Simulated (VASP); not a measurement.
Write the native input for VASP 6.6.1 that does the following.

* Task: single point
* Functional: PBE
* Potentials or basis: VASP PAW PBE potentials, release 64 (B, Te)
* Cutoff: 500 eV
* k mesh: 6 × 6 × 4
* Occupations: gaussian, width 0.1 eV
* Spin: no spin polarisation
* Dipole correction: no
* Further INCAR settings: ALGO = Normal; EDIFF = 1e-06; NBANDS = 13

The structure of B2Te lies in POSCAR:

```
B2Te
1.0
    3.0766687000      0.0000000000      0.0000000000
   -1.5383343500      2.6644732500      0.0000000000
    0.0000000000      0.0000000000      4.8500064000
B Te
2 1
Direct
    0.6666666700      0.3333333300      0.7249647000
    0.6666666700      0.3333333300      0.2750353000
    0.0000000000      0.0000000000      0.0000000000
```

The cell was generated, and may not be a known phase.

The input as run:

INCAR

```
PREC = Accurate
ENCUT = 500
EDIFF = 1E-6
ISMEAR = 0
SIGMA = 0.1
LREAL = F
LASPH = T
NELM = 120
ALGO = Normal
ISIF = 2
LWAVE = F
LCHARG = F
GGA = PE
NBANDS = 13
GGA_COMPAT = F
```

KPOINTS

```
regular mesh
0
Gamma
  6 6 4
```

Potentials or basis: VASP PAW PBE potentials, release 64 (B, Te).

Command:

```sh
$ cat potpaw_PBE.64/B/POTCAR potpaw_PBE.64/Te/POTCAR > POTCAR
$ mpirun -np 1 vasp_std > vasp.out
```

It gave:

The pressure is 28.7 GPa. The largest force is 4.466 eV/Å. The band gap on the k mesh is zero (bands 6 and 7 overlap by 4.66 eV).

Caveat: the k points lie up to 0.39 Å⁻¹ apart, too coarse for converged energies and pressures of a metal; spin-orbit coupling is left out, which moves the levels of the heavy elements; forces of over 1 eV/Å act on the atoms, so gaps and moduli don't describe the material at rest.

It took 13 s on 1 thread of Intel Xeon 8481C, with other jobs on the host, peak memory 0.15 GiB.
